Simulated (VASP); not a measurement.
# Zr (P6_3/mmc) in VASP: single point with LDA

Aim: the single point of Zr with LDA.

Program: VASP 6.6.1. These are calculated values, not measurements. Logs are shortened: lines on timing, memory, paths and dates and some standing lists are left out, and cuts for length are marked.

## 1. The cell of the first run

The structure is hexagonal, space group P6_3/mmc (No. 194). The conventional cell has a = 3.143 Å, b = 3.143 Å, c = 5.092 Å, α = 90.00°, β = 90.00°, γ = 120.00°. Within 4.1 Å of Zr (site symmetry -6m2) lie 12 Zr at 3.13 to 3.14 Å.

## 2. Single point, LDA

The input, INCAR:

```
PREC = Accurate
ENCUT = 500
EDIFF = 1E-6
ISMEAR = 0
SIGMA = 0.1
LREAL = F
LASPH = T
NELM = 120
ALGO = Normal
ISIF = 2
LWAVE = F
LCHARG = T
GGA = CA
LELF = T
LVHAR = T
NBANDS = 19
GGA_COMPAT = F
```

The input, KPOINTS:

```
regular mesh
0
Gamma
  15 15 8
```

The input, POSCAR:

```
Zr
1.0
    3.1433764730      0.0000000000      0.0000000000
   -1.5716882365      2.7222438793      0.0000000000
    0.0000000000      0.0000000000      5.0918254660
Zr
2
Direct
    0.3333333333      0.6666666667      0.2500000000
    0.6666666667      0.3333333333      0.7500000000
```

Potentials or basis: VASP PAW LDA potentials, release 64 (Zr_sv).

Started as:

```bash
$ cat potpaw_LDA.64/Zr_sv/POTCAR > POTCAR
$ mpirun -np 1 vasp_std > vasp.out
```

OUTCAR:

```text
PREC = Accurate
   ENCUT = 500
   EDIFF = 1E-6
   ISMEAR = 0
   LREAL = F
   LASPH = T
   NELM = 120
   ISIF = 2
   GGA = CA

 ion  position               nearest neighbor table
   1  0.333  0.667  0.250-   2 3.13   2 3.13   2 3.13   2 3.13   2 3.13   2 3.13
   2  0.667  0.333  0.750-   1 3.13   1 3.13   1 3.13   1 3.13   1 3.13   1 3.13

  LATTYP: Found a hexagonal cell.
 ALAT       =     3.1433764730
 C/A-ratio  =     1.6198586169

  Lattice vectors:

 A1 = (   3.1433764730,   0.0000000000,   0.0000000000)
 A2 = (  -1.5716882365,   2.7222438793,   0.0000000000)
 A3 = (   0.0000000000,   0.0000000000,   5.0918254660)

Analysis of symmetry for initial positions (statically):
=====================================================================
 Subroutine PRICEL returns:
 Original cell was already a primitive cell.

 Routine SETGRP: Setting up the symmetry group for a
 hexagonal supercell.

 Subroutine GETGRP returns: Found 24 space group operations
 (whereof 12 operations were pure point group operations)
 out of a pool of 24 trial point group operations.

The static configuration has the point symmetry D_3d.
 The point group associated with its full space group is D_6h.

Analysis of symmetry for dynamics (positions and initial velocities):
=====================================================================
 Subroutine PRICEL returns:
 Original cell was already a primitive cell.

 Routine SETGRP: Setting up the symmetry group for a
 hexagonal supercell.

 Subroutine GETGRP returns: Found 24 space group operations
 (whereof 12 operations were pure point group operations)
 out of a pool of 24 trial point group operations.

The dynamic configuration has the point symmetry D_3d.
 The point group associated with its full space group is D_6h.

 Subroutine INISYM returns: Found 24 space group operations
 (whereof 12 operations are pure point group operations),
 and found     1 'primitive' translations

----------------------------------------------------------------------------------------

                                     Primitive cell

  volume of cell :      43.5709

  direct lattice vectors                    reciprocal lattice vectors
     3.143376473  0.000000000  0.000000000     0.318129250  0.183672008  0.000000000
    -1.571688237  2.722243879  0.000000000     0.000000000  0.367344016  0.000000000
     0.000000000  0.000000000  5.091825466     0.000000000  0.000000000  0.196393220

  length of vectors
     3.143376473  3.143376473  5.091825466     0.367344016  0.367344016  0.196393220

  position of ions in fractional coordinates (direct lattice)
     0.333333333  0.666666667  0.250000000
     0.666666667  0.333333333  0.750000000

  ion indices of the primitive-cell ions
   primitive index   ion index
                 1           1
                 2           2

----------------------------------------------------------------------------------------

 KPOINTS: regular mesh

Automatic generation of k-mesh.
 Grid dimensions read from file:
 generate k-points for:   15   15    8

 Generating k-lattice:

  Cartesian coordinates                     Fractional coordinates (reciprocal lattice)
     0.021208617  0.012244801  0.000000000     0.066666667 -0.000000000  0.000000000
     0.000000000  0.024489601  0.000000000     0.000000000  0.066666667  0.000000000
     0.000000000  0.000000000  0.024549153     0.000000000  0.000000000  0.125000000

  Length of vectors
     0.024489601  0.024489601  0.024549153

  Shift w.r.t. Gamma in fractional coordinates (k-lattice)
     0.000000000  0.000000000  0.000000000

 Subroutine IBZKPT returns following result:
 ===========================================

 Found    135 irreducible k-points:

 Following reciprocal coordinates:
            Coordinates               Weight
  0.000000  0.000000  0.000000      1.000000
  0.066667  0.000000  0.000000      6.000000
  0.133333  0.000000  0.000000      6.000000
  0.200000  0.000000  0.000000      6.000000
  0.266667  0.000000  0.000000      6.000000
  0.333333  0.000000  0.000000      6.000000
[... 16 lines left out ...]
  0.333333  0.200000  0.000000     12.000000
  0.400000  0.200000  0.000000      6.000000
 [... further k-points ...]
   k-points           NKPTS =    135   k-points in BZ     NKDIM =    135   number of bands    NBANDS=     19
   number of dos      NEDOS =    301   number of ions     NIONS =      2
   total plane-waves  NPLWV =  23040
   dimension x,y,z NGX =    24 NGY =   24 NGZ =   40
   dimension x,y,z NGXF=    48 NGYF=   48 NGZF=   80
   ions per type =               2
   NGX,Y,Z   is equivalent  to a cutoff of  12.69, 12.69, 13.06 a.u.
   NGXF,Y,Z  is equivalent  to a cutoff of  25.39, 25.39, 26.12 a.u.
 SYSTEM =  unknown system
   PREC   = accura    normal or accurate (medium, high low for compatibility)
   ISTART =      0    job   : 0-new  1-cont  2-samecut
   ICHARG =      2    charge: 1-file 2-atom 10-const
   ISPIN  =      1    spin polarized calculation?
   LNONCOLLINEAR =      F non collinear calculations
   LSORBIT =      F    spin-orbit coupling
   LASPH  =      T    aspherical Exc in radial PAW
   ENCUT  =  500.0 eV  36.75 Ry    6.06 a.u.   5.73  5.73  9.28*2*pi/ulx,y,z
   NELM   =    120;   NELMIN=  2; NELMDL= -5     # of ELM steps
   EDIFF  = 0.1E-05   stopping-criterion for ELM
   LREAL  =      F    real-space projection
   EDIFFG = 0.1E-04   stopping-criterion for IOM
   NSW    =      0    number of steps for IOM
   IBRION =     -1    ionic relax: 0-MD 1-quasi-New 2-CG
   NFREE  =      0    steps in history (QN), initial steepest desc. (CG)
   ISIF   =      2    stress and relaxation
   ISYM   =      2    0-nonsym 1-usesym 2-fastsym
   POTIM  = 0.5000    time-step for ionic-motion
   TEBEG  =    0.0;   TEEND  =   0.0 temperature during run
   PSTRESS=    0.0 pullay stress
   NELECT =      24.0000    total number of electrons
   NUPDOWN=      -1.0000    fix difference up-down
   EMIN   =  10.00;   EMAX   =-10.00  energy-range for DOS
   EFERMI =   0.00;   METHOD = LEGACY
   ISMEAR =     0;   SIGMA  =   0.10  broadening in eV -4-tet -1-fermi 0-gaus
   EFERMI_NEDOS =   21; number of points for ismear=-14 and -15
   IALGO  =     38    algorithm
   IMIX   =      4    mixing-type and parameters
     AMIX     =   0.40;   BMIX     =  1.00
     AMIX_MAG =   1.60;   BMIX_MAG =  1.00
  volume/ion in A,a.u.               =      21.79       147.02
  Fermi-wavevector in a.u.,A,eV,Ry     =   1.341981  2.535976 24.502898  1.800912
  Thomas-Fermi vector in A             =   2.470171
   LORBIT       =      0    0 simple, 1 ext, 2 COOP (PROOUT), +10 PAW based schemes
   GGA     = CA    functional components
   LHFCALC =     F    Hartree Fock is set to
   AEXX    =    0.0000 exact exchange contribution
   IVDW    =     0    specifies the selected vdW correction
   LEPSILON=     F    determine dielectric tensor
   LRPA    =     F    only Hartree local field effects (RPA)
 non-spin polarized calculation
 Gauss-broadening in eV      SIGMA  =   0.10
  energy-cutoff  :      500.00
  volume of cell :       43.57
 maximum number of plane-waves:      1128
 NGX is ok and might be reduce to    24

 number of electron      23.9999999 magnetization

 Free energy of the ion-electron system (eV)
  ---------------------------------------------------
  ext. energy  EPLUGINS =         0.00000000
  ---------------------------------------------------
  free energy    TOTEN  =       -18.58957727 eV

  energy without entropy =      -18.57892373  energy(sigma->0) =      -18.58425050

 E-fermi :   9.5651     XC(G=0): -11.5998

 val. band max:        9.5624339807   @ k =   0.0667   0.0667   0.3750
 cond. band min:       9.5712003825   @ k =   0.4667   0.0000   0.0000
 fundamental gap:      0.0087664018
 Fermi energy:         9.5650867516

 k-point     1 :       0.0000    0.0000    0.0000
  band No.  band energies     occupation
      1     -38.8851      2.00000
      2     -38.6895      2.00000
      3     -17.6675      2.00000
      4     -16.5832      2.00000
      5     -16.5832      2.00000
      6     -16.4447      2.00000
[... 11 lines left out ...]
     18      11.8977      0.00000
     19      14.3064      0.00000

 k-point     2 :       0.0667    0.0000    0.0000
  band No.  band energies     occupation
      1     -38.8781      2.00000
      2     -38.6862      2.00000
      3     -17.6505      2.00000
      4     -16.6238      2.00000
      5     -16.5961      2.00000
      6     -16.4643      2.00000
[... 11 lines left out ...]
     18      11.7743      0.00000
     19      14.3968      0.00000

 k-point     3 :       0.1333    0.0000    0.0000
  band No.  band energies     occupation
      1     -38.8579      2.00000
      2     -38.6770      2.00000
      3     -17.6010      2.00000
      4     -16.7383      2.00000
      5     -16.6315      2.00000
      6     -16.5805      2.00000
[... 11 lines left out ...]
     18      11.6139      0.00000
     19      14.6022      0.00000

 k-point     4 :       0.2000    0.0000    0.0000
  band No.  band energies     occupation
      1     -38.8274      2.00000
      2     -38.6641      2.00000
      3     -17.5233      2.00000
      4     -16.9063      2.00000
      5     -16.7457      2.00000
      6     -16.6816      2.00000
[... 11 lines left out ...]
     18      12.1845      0.00000
     19      14.8188      0.00000

 k-point     5 :       0.2667    0.0000    0.0000
  band No.  band energies     occupation
      1     -38.7907      2.00000
      2     -38.6506      2.00000
      3     -17.4246      2.00000
      4     -17.0975      2.00000
      5     -16.9273      2.00000
      6     -16.7370      2.00000
[... 11 lines left out ...]
     18      12.9276      0.00000
     19      14.9903      0.00000
[... 334 lines left out ...]
      2     -38.6377      2.00000
      3     -17.2873      2.00000
      4     -17.1844      2.00000
      5     -17.1570      2.00000
      6     -16.8151      2.00000
[... 11 lines left out ...]
     18      14.6145      0.00000
     19      14.7368      0.00000

 k-point    22 :       0.2667    0.2000    0.0000
  band No.  band energies     occupation
      1     -38.7122      2.00000
      2     -38.6335      2.00000
      3     -17.3002      2.00000
      4     -17.2019      2.00000
      5     -17.1841      2.00000
      6     -16.9052      2.00000
[... 11 lines left out ...]
     18      14.6866      0.00000
     19      15.6004      0.00000

 k-point    23 :       0.3333    0.2000    0.0000
  band No.  band energies     occupation
      1     -38.6871      2.00000
      2     -38.6343      2.00000
      3     -17.3786      2.00000
      4     -17.2116      2.00000
      5     -17.0905      2.00000
      6     -16.9887      2.00000
[... 11 lines left out ...]
     18      14.6563      0.00000
     19      16.3736      0.00000

 k-point    24 :       0.4000    0.2000    0.0000
  band No.  band energies     occupation
      1     -38.6762      2.00000
      2     -38.6365      2.00000
      3     -17.4059      2.00000
      4     -17.2078      2.00000
      5     -17.0450      2.00000
      6     -17.0261      2.00000
[... 11 lines left out ...]
     18      14.6383      0.00000
     19      16.5874      0.00000

 [... further k-points ...]

------------------------ aborting loop because EDIFF is reached ----------------------------------------

  FORCE on cell =-STRESS in cart. coord.  units (eV):
  Direction    XX          YY          ZZ          XY          YZ          ZX
  --------------------------------------------------------------------------------------
  -------------------------------------------------------------------------------------
  Total        0.0105798      0.0105798      0.0327406      0.0000000      0.0000000      0.0000000
  in kB        0.3890366      0.3890366      1.2039264      0.0000000      0.0000000      0.0000000
  external PRESSURE =       0.6606665 kB  Pullay stress =       0.0000000 kB

 VOLUME and BASIS-vectors are now :
 -----------------------------------------------------------------------------
  energy-cutoff  :      500.00
  volume of cell :       43.57
      direct lattice vectors                 reciprocal lattice vectors
     3.143376473  0.000000000  0.000000000     0.318129250  0.183672008  0.000000000
    -1.571688237  2.722243879  0.000000000     0.000000000  0.367344016  0.000000000
     0.000000000  0.000000000  5.091825466     0.000000000  0.000000000  0.196393220

 POSITION                                       TOTAL-FORCE (eV/Angst)
 -----------------------------------------------------------------------------------
     -0.00000      1.81483      1.27296         0.000000      0.000000      0.000000
      1.57169      0.90741      3.81887        -0.000000     -0.000000      0.000000
 -----------------------------------------------------------------------------------
    total drift:                                0.000000     -0.000000      0.000000

  FREE ENERGIE OF THE ION-ELECTRON SYSTEM (eV)
  ---------------------------------------------------
  free  energy   TOTEN  =       -18.5895772665 eV

  energy  without entropy=      -18.5789237306  energy(sigma->0) =      -18.58425050
```

Run time: 68 s. Hardware: 1 thread of Intel Xeon 8481C, shared host; peak memory 0.2 GiB.

What came out:

```
Free energy            : -18.5896 eV
Pressure               : 0.1 GPa
Band gap on the k mesh : zero (bands 12 and 13 overlap by 1.35 eV)
```

Levels at points of the mesh, in eV from the Fermi level:
```csv
k point,band 9,band 10,band 11,band 12,band 13,band 14,band 15,band 16
"(0.00, 0.00, 0.00)",-5.75,-3.23,0.84,0.86,0.86,1.38,1.57,1.57
"(0.00, 0.00, 0.50)",-4.00,-4.00,-0.05,-0.05,0.78,0.78,0.78,0.78
```
